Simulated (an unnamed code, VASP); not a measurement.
## Two plane-wave programs on YN

```xyz
4
Lattice="4.1394 0.0000 0.0000 -2.0697 3.5848 0.0000 0.0000 0.0000 4.8340" Properties=species:S:1:pos:R:3 pbc="T T T"
Y     0.0000    2.3899   -0.3017
Y     2.0697    1.1949    2.1153
N     0.0000    2.3899    2.1145
N     2.0697    1.1949    4.5315
```

Change from the starting cell: epitaxial_xy strain +3.0%.

Alike in both runs: task single point; functional r2SCAN; k mesh 12 × 12 × 6; no spin polarisation.

```csv
,VASP,unnamed code
version,VASP 6.6.1,unnamed code
potentials or method,"VASP PAW PBE potentials, release 64 (Y_sv, N)","plane waves, PAW"
plane-wave cutoff (eV),660,500
occupations,"gaussian, width 0.01 eV",fixed
valence electrons in the cell,32,32
```

```csv
,VASP,unnamed code,unnamed code less VASP
gap on the k mesh at the Fermi level (eV),1.12,1.10,-0.014
pressure (GPa),-4.7,-4.8,-0.06
"traceless stress, the component that is largest in VASP (GPa)",4.76,4.80,+0.038
```

VASP's potentials were made for PBE, not for r2SCAN.

Time and hardware:

|  | VASP | unnamed code |
| --- | --- | --- |
| wall time | not given | 10 s |
| run on | 1 core | 2 threads |
| processor | virtual AMD Turin | AMD EPYC 7R13 (Zen 3) |
| launch command | `mpirun -np 1 vasp_std > vasp.out` | `dft run input.yaml --threads 2 --pin off --max-ram 29491MiB --backend cpu --events-out ev --progress --plain --runs-dir out` |

Each run was timed once on a shared host, so it is rough. A time includes anything else that the run computed. The unnamed code was a development build. These times show the scale of the cost.
